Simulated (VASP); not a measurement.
## Ti7Al24 (a cell with a defect): single point with PBE

Ti7Al24 (a cell with a defect):

```xyz
31
Lattice="7.6895 0.0000 0.0000 0.0000 7.6895 0.0000 0.0000 0.0000 8.6237" Properties=species:S:1:pos:R:3 pbc="T T T"
Ti    0.0206   -0.0127   -0.0007
Ti    0.0205    3.8738   -0.0005
Ti    1.9221    1.9307    4.3112
Ti    3.8235   -0.0126   -0.0004
Ti    5.7669    1.9306    4.3113
Ti    3.8236    3.8737   -0.0007
Ti    5.7669    5.7754    4.3112
Al    0.0487   -0.0407    4.3113
Al    1.9220    1.9306   -0.0005
Al   -0.0350    1.9307    2.1475
Al    1.9220    0.0925    6.4607
Al   -0.0353    1.9305    6.4750
Al    1.9221    0.0926    2.1619
Al    0.0486    3.9020    4.3113
Al    1.9221    5.7752   -0.0006
Al   -0.0844    5.7753    2.1619
Al    1.9220    3.7687    6.4606
Al   -0.0847    5.7754    6.4605
Al    1.9223    3.7687    2.1620
Al    3.7955   -0.0407    4.3114
Al    5.7669    1.9305   -0.0005
Al    3.8795    1.9306    2.1475
Al    5.7668    0.0430    6.4751
Al    3.8792    1.9307    6.4752
Al    5.7669    0.0430    2.1476
Al    3.7956    3.9019    4.3113
Al    5.7668    5.7753   -0.0007
Al    3.9288    5.7754    2.1620
Al    5.7666    3.8182    6.4750
Al    3.9286    5.7753    6.4604
Al    5.7670    3.8183    2.1475
```

```yaml
Program: VASP 6.6.1
Task: single point
Functional: PBE
Potentials_or_basis: VASP PAW PBE potentials, release 64 (Ti_sv, Al)
Cutoff: 400 eV
k_mesh: 1 × 1 × 1
Occupations: methfessel-paxton, width 0.1 eV
Spin: no spin polarisation
Dipole_correction: no
Further_INCAR_settings: LREAL = Auto; ALGO = Normal; EDIFF = 1e-06; NBANDS = 99
```

* Pressure: -1.0 GPa
* Largest force: 0.017 eV/Å

Forces on the atoms (eV/Å):
```
Ti   0.002 -0.002  0.000
Ti   0.004  0.002 -0.001
Ti   0.000  0.000  0.000
Ti  -0.002 -0.003 -0.001
Ti   0.000  0.000  0.000
Ti  -0.004  0.003  0.000
Ti   0.000 -0.001  0.000
Al   0.012 -0.011  0.000
Al   0.001 -0.001  0.000
Al   0.005  0.000 -0.012
Al   0.001 -0.010  0.005
Al   0.007  0.001  0.012
Al   0.001 -0.011 -0.005
Al   0.013  0.011  0.000
Al   0.001 -0.001  0.000
Al   0.010  0.000 -0.005
Al   0.001  0.010  0.006
Al   0.011 -0.001  0.006
Al   0.000  0.011 -0.005
Al  -0.012 -0.011 -0.001
Al  -0.001 -0.001  0.000
Al  -0.007  0.001 -0.012
Al  -0.001 -0.005  0.013
Al  -0.006  0.000  0.012
Al   0.000 -0.005 -0.013
Al  -0.013  0.011  0.000
Al  -0.001  0.000  0.001
Al  -0.011  0.000 -0.006
Al   0.001  0.006  0.013
Al  -0.011  0.001  0.007
Al  -0.001  0.006 -0.012
```

Stress tensor (GPa, compression positive):
```
-1.89  0.00  0.00
 0.00 -1.89  0.00
 0.00  0.00  0.92
```

Levels at points of the mesh, in eV from the Fermi level:
```tsv
k point	band 76	band 77	band 78	band 79	band 80	band 81
(0.00, 0.00, 0.00)	-0.86	-0.09	-0.03	0.03	0.13	0.34
```

It took 94 s on 1 thread of Intel Xeon 8481C, with other jobs on the host, peak memory 0.33 GiB.

Caveat: the k points lie up to 0.82 Å⁻¹ apart, too coarse for converged energies, forces and pressures.
